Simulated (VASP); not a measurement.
Here is a VASP 6.6.1 calculation.

POSCAR.step1

```
PbI2
1.0
    4.4140323535      0.0000000000      0.0000000000
   -2.2070161768      3.8226641512      0.0000000000
    0.0000000000      0.0000000000      6.7610765599
Pb I
1 2
Direct
    0.0000000000      0.0000000000      0.0000000000
    0.6666666667      0.3333333333      0.7350000000
    0.3333333333      0.6666666667      0.2650000000
```

The input POSCAR.step2:

```
PbI2
1.0
    4.4620147252      0.0000000000      0.0000000000
   -2.2310073626      3.8642181040      0.0000000000
    0.0000000000      0.0000000000      6.8345722805
Pb I
1 2
Direct
    0.0000000000      0.0000000000      0.0000000000
    0.6666666667      0.3333333333      0.7350000000
    0.3333333333      0.6666666667      0.2650000000
```

POSCAR.step3

```
PbI2
1.0
    4.5089867531      0.0000000000      0.0000000000
   -2.2544933765      3.9048970735      0.0000000000
    0.0000000000      0.0000000000      6.9065204339
Pb I
1 2
Direct
    0.0000000000      0.0000000000      0.0000000000
    0.6666666667      0.3333333333      0.7350000000
    0.3333333333      0.6666666667      0.2650000000
```

The input POSCAR.step4:

```
PbI2
1.0
    4.5550000000      0.0000000000      0.0000000000
   -2.2775000000      3.9447457142      0.0000000000
    0.0000000000      0.0000000000      6.9770000000
Pb I
1 2
Direct
    0.0000000000      0.0000000000      0.0000000000
    0.6666666667      0.3333333333      0.7350000000
    0.3333333333      0.6666666667      0.2650000000
```

POSCAR.step5

```
PbI2
1.0
    4.6001019431      0.0000000000      0.0000000000
   -2.3000509715      3.9838051427      0.0000000000
    0.0000000000      0.0000000000      7.0460837008
Pb I
1 2
Direct
    0.0000000000      0.0000000000      0.0000000000
    0.6666666667      0.3333333333      0.7350000000
    0.3333333333      0.6666666667      0.2650000000
```

The input POSCAR.step6:

```
PbI2
1.0
    4.6443364061      0.0000000000      0.0000000000
   -2.3221682031      4.0221133114      0.0000000000
    0.0000000000      0.0000000000      7.1138386620
Pb I
1 2
Direct
    0.0000000000      0.0000000000      0.0000000000
    0.6666666667      0.3333333333      0.7350000000
    0.3333333333      0.6666666667      0.2650000000
```

POSCAR.step7

```
PbI2
1.0
    4.6877439352      0.0000000000      0.0000000000
   -2.3438719676      4.0597053343      0.0000000000
    0.0000000000      0.0000000000      7.1803269893
Pb I
1 2
Direct
    0.0000000000      0.0000000000      0.0000000000
    0.6666666667      0.3333333333      0.7350000000
    0.3333333333      0.6666666667      0.2650000000
```

INCAR

```
ALGO = Normal
EDIFF = 1E-7
EFERMI = MIDGAP
ENCUT = 450
GGA = PE
GGA_COMPAT = False
ISIF = 2
ISMEAR = 0
LASPH = True
LCHARG = False
LREAL = False
LWAVE = False
NELM = 120
NSW = 0
PREC = Accurate
SIGMA = 0.03
```

KPOINTS

```
k-points
0
Gamma
  6 6 4
```

Potentials or basis: VASP PAW PBE potentials, release 64 (Pb_d_GW, I_GW).

Command:

```bash
$ cat potpaw_PBE.64/Pb_d_GW/POTCAR potpaw_PBE.64/I_GW/POTCAR > POTCAR
$ cp POSCAR.step1 POSCAR
$ mpirun -np 1 vasp_std > vasp.out
$ cp POSCAR.step2 POSCAR
$ mpirun -np 1 vasp_std > vasp.out
$ cp POSCAR.step3 POSCAR
$ mpirun -np 1 vasp_std > vasp.out
$ cp POSCAR.step4 POSCAR
$ mpirun -np 1 vasp_std > vasp.out
$ cp POSCAR.step5 POSCAR
$ mpirun -np 1 vasp_std > vasp.out
$ cp POSCAR.step6 POSCAR
$ mpirun -np 1 vasp_std > vasp.out
$ cp POSCAR.step7 POSCAR
$ mpirun -np 1 vasp_std > vasp.out
```

Problem. Predict the pressure derivative of the bulk modulus.

Solution. 4.6.

Problem. Estimate the bulk modulus at fixed shape and positions.

Solution. 23 GPa.

Problem. Predict the equilibrium volume.

Solution. 44.70 Å³/atom.

Energy against volume, from the lowest point:
| volume (Å³/atom) | energy (meV/atom) |
| --- | --- |
| 38.027 | 97.21 |
| 39.281 | 60.25 |
| 40.535 | 33.44 |
| 41.788 | 15.29 |
| 43.042 | 4.50 |
| 44.296 | 0.00 |
| 45.549 | 0.86 |

Caveat: the cell was scaled at fixed shape and fractional positions, which overstates the stiffness of a crystal with free parameters, most of all of layers and chains; spin-orbit coupling is left out, which moves the levels of the heavy elements; this functional lacks dispersion, which binds the layers, so the pressure and a relaxed spacing across them are unreliable.

The PBE equation of state behind this (3 atoms in its input) took 2.5 min on one MPI rank of Intel Xeon 6975P-C (Granite Rapids). The host was shared with other jobs.
